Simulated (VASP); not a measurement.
# CoNi2SnS4 (I-42m) in VASP: single point with r2SCAN

Aim: the single point of CoNi2SnS4 with r2SCAN.

Program: VASP 6.6.1. These are calculated values, not measurements. Logs are shortened: lines on timing, memory, paths and dates and some standing lists are left out, and cuts for length are marked.

### 1 The cell of the first run

The structure is tetragonal, space group I-42m (No. 121). Conventional cell: a = 5.355 Å, b = 5.355 Å, c = 10.707 Å, α = 90.00°, β = 90.00°, γ = 90.00°. Within 3.2 Å of Sn (site symmetry -42m) lie 4 S at 2.42 Å. Co (site symmetry -42m) has 4 S at 2.32 Å within 3.1 Å. S (site symmetry m) has 2 Ni at 2.27 Å and 1 Co at 2.32 Å and 1 Sn at 2.42 Å within 3.0 Å. Within 3.0 Å of Ni (site symmetry -4) lie 4 S at 2.27 Å.

### 2 Single point, r2SCAN

POSCAR reads:

```
CoNi2SnS4
1.0
    0.0000000000      5.3546489900      0.0000000000
    5.3546489900      0.0000000000      0.0000000000
    2.6773239900      2.6773239900     -5.3535568500
Sn Co S Ni
1 1 4 2
Direct
    0.5000000000      0.5000000000      0.0000000000
    0.0000000000      0.0000000000      0.0000000000
    0.3753000000      0.3753000000      0.7336000000
    0.6247000000      0.1089000000      0.2664000000
    0.8911000000      0.8911000000      0.7336000000
    0.1089000000      0.6247000000      0.2664000000
    0.7500000000      0.2500000000      0.5000000000
    0.2500000000      0.7500000000      0.5000000000
```

INCAR.step1 reads:

```
SYSTEM = CoNi2SnS4
ALGO = Normal
EDIFF = 1E-4
ENCUT = 520
GGA = PE
ISMEAR = -1
LASPH = .TRUE.
LCHARG = .FALSE.
LREAL = .FALSE.
LWAVE = .TRUE.
NBANDS = 44
NELM = 100
PREC = Accurate
SIGMA = 0.1167
```

INCAR.step2 reads:

```
SYSTEM = CoNi2SnS4
ALGO = Normal
EDIFF = 1E-7
ENCUT = 520
ISIF = 2
ISMEAR = -1
ISTART = 1
LASPH = .TRUE.
LCHARG = .FALSE.
LMIXTAU = .TRUE.
LREAL = .FALSE.
LWAVE = .FALSE.
METAGGA = R2SCAN
NBANDS = 44
NELM = 100
PREC = Accurate
SIGMA = 0.1167
```

KPOINTS reads:

```
k-points
0
G
  7 7 7
  0 0 0
```

Potentials or basis: VASP PAW PBE potentials, release 64 (Sn_d, Co, S, Ni).

The run is started by

```bash
> cat potpaw_PBE.64/Sn_d/POTCAR potpaw_PBE.64/Co/POTCAR potpaw_PBE.64/S/POTCAR potpaw_PBE.64/Ni/POTCAR > POTCAR
> cp INCAR.step1 INCAR
> mpirun -np 1 vasp_std > vasp.out
> cp INCAR.step2 INCAR
> mpirun -np 1 vasp_std > vasp.out
```

OUTCAR:

```text
SYSTEM = CoNi2SnS4
   EDIFF = 1E-7
   ENCUT = 520
   ISIF = 2
   ISMEAR = -1
   ISTART = 1
   LASPH = .TRUE.
   LREAL = .FALSE.
   METAGGA = R2SCAN
   NELM = 100
   PREC = Accurate

 ion  position               nearest neighbor table
   1  0.500  0.500  0.000-   3 2.42   4 2.42   6 2.42   5 2.42
   2  0.000  0.000  0.000-   5 2.32   4 2.32   6 2.32   3 2.32
   3  0.375  0.375  0.734-   7 2.27   8 2.27   2 2.32   1 2.42
   4  0.625  0.109  0.266-   7 2.27   8 2.27   2 2.32   1 2.42
   5  0.891  0.891  0.734-   7 2.27   8 2.27   2 2.32   1 2.42
   6  0.109  0.625  0.266-   8 2.27   7 2.27   2 2.32   1 2.42
   7  0.750  0.250  0.500-   4 2.27   5 2.27   3 2.27   6 2.27
   8  0.250  0.750  0.500-   6 2.27   5 2.27   3 2.27   4 2.27

  LATTYP: Found a body centered tetragonal cell.
 ALAT       =     5.3546489900
 C/A-ratio  =     1.9995920778

  Lattice vectors:

 A1 = (  -2.6773239900,   2.6773250000,   5.3535568500)
 A2 = (   2.6773250000,  -2.6773239900,   5.3535568500)
 A3 = (   2.6773239900,   2.6773239900,  -5.3535568500)

Analysis of symmetry for initial positions (statically):
=====================================================================
 Subroutine PRICEL returns:
 Original cell was already a primitive cell.

 Routine SETGRP: Setting up the symmetry group for a
 body centered tetragonal supercell.

 Subroutine GETGRP returns: Found  8 space group operations
 (whereof  8 operations were pure point group operations)
 out of a pool of 16 trial point group operations.

The static configuration has the point symmetry D_2d.

Analysis of symmetry for dynamics (positions and initial velocities):
=====================================================================
 Subroutine PRICEL returns:
 Original cell was already a primitive cell.

 Routine SETGRP: Setting up the symmetry group for a
 body centered tetragonal supercell.

 Subroutine GETGRP returns: Found  8 space group operations
 (whereof  8 operations were pure point group operations)
 out of a pool of 16 trial point group operations.

The dynamic configuration has the point symmetry D_2d.

 Subroutine INISYM returns: Found  8 space group operations
 (whereof  8 operations are pure point group operations),
 and found     1 'primitive' translations

----------------------------------------------------------------------------------------

                                     Primitive cell

  volume of cell :     153.4986

  direct lattice vectors                    reciprocal lattice vectors
     0.000000000  5.354648990  0.000000000     0.000000000  0.186753605  0.093395834
     5.354648990  0.000000000  0.000000000     0.186753605  0.000000000  0.093395834
     2.677323990  2.677323990 -5.353556850     0.000000000  0.000000000 -0.186791703

  length of vectors
     5.354648990  5.354648990  6.557186778     0.208805389  0.208805389  0.186791703

  position of ions in fractional coordinates (direct lattice)
     0.500000000  0.500000000  0.000000000
     0.000000000  0.000000000  0.000000000
     0.375300000  0.375300000  0.733600000
     0.624700000  0.108900000  0.266400000
     0.891100000  0.891100000  0.733600000
     0.108900000  0.624700000  0.266400000
     0.750000000  0.250000000  0.500000000
     0.250000000  0.750000000  0.500000000

  ion indices of the primitive-cell ions
   primitive index   ion index
                 1           1
                 2           2
                 3           3
                 4           4
                 5           5
                 6           6
                 7           7
                 8           8

----------------------------------------------------------------------------------------

 KPOINTS: k-points

Automatic generation of k-mesh.
 Grid dimensions read from file:
 generate k-points for:    7    7    7

 Generating k-lattice:

  Cartesian coordinates                     Fractional coordinates (reciprocal lattice)
     0.000000000  0.026679086  0.013342262     0.142857143  0.000000000  0.000000000
     0.026679086  0.000000000  0.013342262     0.000000000  0.142857143  0.000000000
     0.000000000  0.000000000 -0.026684529     0.000000000  0.000000000  0.142857143

  Length of vectors
     0.029829341  0.029829341  0.026684529

  Shift w.r.t. Gamma in fractional coordinates (k-lattice)
     0.000000000  0.000000000  0.000000000

 Subroutine IBZKPT returns following result:
 ===========================================

 Found     40 irreducible k-points:

 Following reciprocal coordinates:
            Coordinates               Weight
  0.000000  0.000000  0.000000      1.000000
  0.142857  0.000000 -0.000000      8.000000
  0.285714  0.000000 -0.000000      8.000000
  0.428571  0.000000  0.000000      8.000000
  0.142857  0.142857 -0.000000      8.000000
  0.285714  0.142857 -0.000000     16.000000
[... 16 lines left out ...]
  0.285714  0.285714  0.142857      8.000000
  0.428571  0.285714  0.142857     16.000000
 [... further k-points ...]
   k-points           NKPTS =     40   k-points in BZ     NKDIM =     40   number of bands    NBANDS=     44
   number of dos      NEDOS =    301   number of ions     NIONS =      8
   total plane-waves  NPLWV =  80000
   dimension x,y,z NGX =    40 NGY =   40 NGZ =   50
   dimension x,y,z NGXF=    80 NGYF=   80 NGZF=  100
   ions per type =               1   1   4   2
   NGX,Y,Z   is equivalent  to a cutoff of  12.42, 12.42, 12.68 a.u.
   NGXF,Y,Z  is equivalent  to a cutoff of  24.84, 24.84, 25.35 a.u.
 SYSTEM =  CoNi2SnS4
   PREC   = accura    normal or accurate (medium, high low for compatibility)
   ISTART =      1    job   : 0-new  1-cont  2-samecut
   ICHARG =      0    charge: 1-file 2-atom 10-const
   ISPIN  =      1    spin polarized calculation?
   LNONCOLLINEAR =      F non collinear calculations
   LSORBIT =      F    spin-orbit coupling
   LASPH  =      T    aspherical Exc in radial PAW
   ENCUT  =  520.0 eV  38.22 Ry    6.18 a.u.   9.96  9.96 12.19*2*pi/ulx,y,z
   NELM   =    100;   NELMIN=  2; NELMDL=  0     # of ELM steps
   EDIFF  = 0.1E-06   stopping-criterion for ELM
   LREAL  =      F    real-space projection
   EDIFFG = 0.1E-05   stopping-criterion for IOM
   NSW    =      0    number of steps for IOM
   IBRION =     -1    ionic relax: 0-MD 1-quasi-New 2-CG
   NFREE  =      0    steps in history (QN), initial steepest desc. (CG)
   ISIF   =      2    stress and relaxation
   ISYM   =      2    0-nonsym 1-usesym 2-fastsym
   POTIM  = 0.5000    time-step for ionic-motion
   TEBEG  =    0.0;   TEEND  =   0.0 temperature during run
   PSTRESS=    0.0 pullay stress
   NELECT =      67.0000    total number of electrons
   NUPDOWN=      -1.0000    fix difference up-down
   EMIN   =  10.00;   EMAX   =-10.00  energy-range for DOS
   EFERMI =   0.00;   METHOD = LEGACY
   ISMEAR =    -1;   SIGMA  =   0.12  broadening in eV -4-tet -1-fermi 0-gaus
   EFERMI_NEDOS =   21; number of points for ismear=-14 and -15
   IALGO  =     38    algorithm
   IMIX   =      4    mixing-type and parameters
     AMIX     =   0.40;   BMIX     =  1.00
     AMIX_MAG =   1.60;   BMIX_MAG =  1.00
  volume/ion in A,a.u.               =      19.19       129.48
  Fermi-wavevector in a.u.,A,eV,Ry     =   1.241838  2.346734 20.982384  1.542162
  Thomas-Fermi vector in A             =   2.376218
   LORBIT       =      0    0 simple, 1 ext, 2 COOP (PROOUT), +10 PAW based schemes
   METAGGA = R2SCAN    functional components
   LHFCALC =     F    Hartree Fock is set to
   AEXX    =    0.0000 exact exchange contribution
   IVDW    =     0    specifies the selected vdW correction
   LEPSILON=     F    determine dielectric tensor
   LRPA    =     F    only Hartree local field effects (RPA)
 non-spin polarized calculation
  energy-cutoff  :      520.00
  volume of cell :      153.50
 maximum number of plane-waves:      4156
   NGX = 19   NGY = 19   NGZ = 25

 number of electron      67.0000037 magnetization

 Free energy of the ion-electron system (eV)
  ---------------------------------------------------
  ext. energy  EPLUGINS =         0.00000000
  ---------------------------------------------------
  free energy    TOTEN  =       -95.94589782 eV

  energy without entropy =      -95.54318146  energy(sigma->0) =      -95.74453964

 E-fermi :   5.8264     XC(G=0): -10.6731

 val. band max:        5.8241787340   @ k =  -0.4286   0.4286   0.1429
 cond. band min:       5.8309517862   @ k =  -0.1429   0.0000   0.4286
 fundamental gap:      0.0067730523
 Fermi energy:         5.8263901386

 k-point     1 :       0.0000    0.0000    0.0000
  band No.  band energies     occupation
      1     -17.2499      2.00000
      2     -17.2499      2.00000
      3     -17.2426      2.00000
      4     -17.1320      2.00000
      5     -17.1320      2.00000
      6      -9.7450      2.00000
[... 36 lines left out ...]
     43      11.5471      0.00000
     44      11.8346      0.00000

 k-point     2 :       0.1429    0.0000   -0.0000
  band No.  band energies     occupation
      1     -17.2500      2.00000
      2     -17.2499      2.00000
      3     -17.2427      2.00000
      4     -17.1320      2.00000
      5     -17.1318      2.00000
      6      -9.6727      2.00000
[... 36 lines left out ...]
     43      11.7061      0.00000
     44      11.9085      0.00000

 k-point     3 :       0.2857    0.0000   -0.0000
  band No.  band energies     occupation
      1     -17.2503      2.00000
      2     -17.2499      2.00000
      3     -17.2430      2.00000
      4     -17.1319      2.00000
      5     -17.1314      2.00000
      6      -9.4710      2.00000
[... 36 lines left out ...]
     43      11.7713      0.00000
     44      11.8971      0.00000

 k-point     4 :       0.4286    0.0000    0.0000
  band No.  band energies     occupation
      1     -17.2505      2.00000
      2     -17.2499      2.00000
      3     -17.2432      2.00000
      4     -17.1319      2.00000
      5     -17.1311      2.00000
      6      -9.2091      2.00000
[... 882 lines left out ...]
     43      11.6509      0.00000
     44      11.7484      0.00000

 k-point    23 :       0.2857    0.2857    0.1429
  band No.  band energies     occupation
      1     -17.2504      2.00000
      2     -17.2502      2.00000
      3     -17.2435      2.00000
      4     -17.1316      2.00000
      5     -17.1311      2.00000
      6      -9.2900      2.00000
[... 36 lines left out ...]
     43      11.8160      0.00000
     44      12.4372      0.00000

 k-point    24 :       0.4286    0.2857    0.1429
  band No.  band energies     occupation
      1     -17.2506      2.00000
      2     -17.2503      2.00000
      3     -17.2437      2.00000
      4     -17.1315      2.00000
      5     -17.1308      2.00000
      6      -9.0868      2.00000
[... 36 lines left out ...]
     43      11.6749      0.00000
     44      12.1836      0.00000

 [... further k-points ...]

------------------------ aborting loop because EDIFF is reached ----------------------------------------

  FORCE on cell =-STRESS in cart. coord.  units (eV):
  Direction    XX          YY          ZZ          XY          YZ          ZX
  --------------------------------------------------------------------------------------
  -------------------------------------------------------------------------------------
  Total       -5.4301446     -5.4301446     -5.4986713     -0.0000000     -0.0000005     -0.0000005
  in kB      -56.6783956    -56.6783956    -57.3936584     -0.0000000     -0.0000054     -0.0000054
  external PRESSURE =     -56.9168165 kB  Pullay stress =       0.0000000 kB

 VOLUME and BASIS-vectors are now :
 -----------------------------------------------------------------------------
  energy-cutoff  :      520.00
  volume of cell :      153.50
      direct lattice vectors                 reciprocal lattice vectors
     0.000000000  5.354648990  0.000000000     0.000000000  0.186753605  0.093395834
     5.354648990  0.000000000  0.000000000     0.186753605  0.000000000  0.093395834
     2.677323990  2.677323990 -5.353556850     0.000000000  0.000000000 -0.186791703

 POSITION                                       TOTAL-FORCE (eV/Angst)
 -----------------------------------------------------------------------------------
      2.67732      2.67732      0.00000         0.000000      0.000000      0.000000
      0.00000      0.00000      0.00000         0.000000      0.000000      0.000000
      3.97368      3.97368     -3.92737        -0.967558     -0.967558      0.331305
      1.29636      4.05829     -1.42619        -0.967558      0.967558     -0.331305
      6.73561      6.73561     -3.92737         0.967558      0.967558      0.331305
      4.05829      1.29636     -1.42619         0.967558     -0.967558     -0.331305
      2.67732      5.35465     -2.67678         0.000000      0.000000      0.000000
      5.35465      2.67732     -2.67678         0.000000      0.000000      0.000000
 -----------------------------------------------------------------------------------
    total drift:                                0.000212      0.000212     -0.000570

  FREE ENERGIE OF THE ION-ELECTRON SYSTEM (eV)
  ---------------------------------------------------
  free  energy   TOTEN  =       -95.9458978239 eV

  energy  without entropy=      -95.5431814611  energy(sigma->0) =      -95.74453964
```

Wall time 11 min (1 thread of Intel Xeon Platinum 8559C (Emerald Rapids), shared host); peak memory 0.47 GiB.

What came out:

| Item | Value |
| --- | --- |
| Free energy | -95.9459 eV |
| Pressure | -5.7 GPa |
| Largest force | 1.408 eV/Å |
| Band gap on the k mesh | zero (an odd number of electrons rules out a gap without spin polarisation) |

Forces on the atoms (eV/Å):
```
Sn   0.000  0.000  0.000
Co   0.000  0.000  0.000
S   -0.968 -0.968  0.331
S   -0.968  0.968 -0.331
S    0.968  0.968  0.331
S    0.968 -0.968 -0.331
Ni   0.000  0.000  0.000
Ni   0.000  0.000  0.000
```

Levels at points of the mesh, in eV from the Fermi level:
```
           k point  band 32  band 33  band 34  band 35  band 36  band 37
(0.00, 0.00, 0.00)    -0.66    -0.49     0.86     0.96     0.96     1.02
```

Caveat: the cell stands under tension; the PAW data sets were made with another functional, which shifts forces and pressure a little; spin-orbit coupling is left out, which moves the levels of the heavy elements; the run has no spin polarisation.
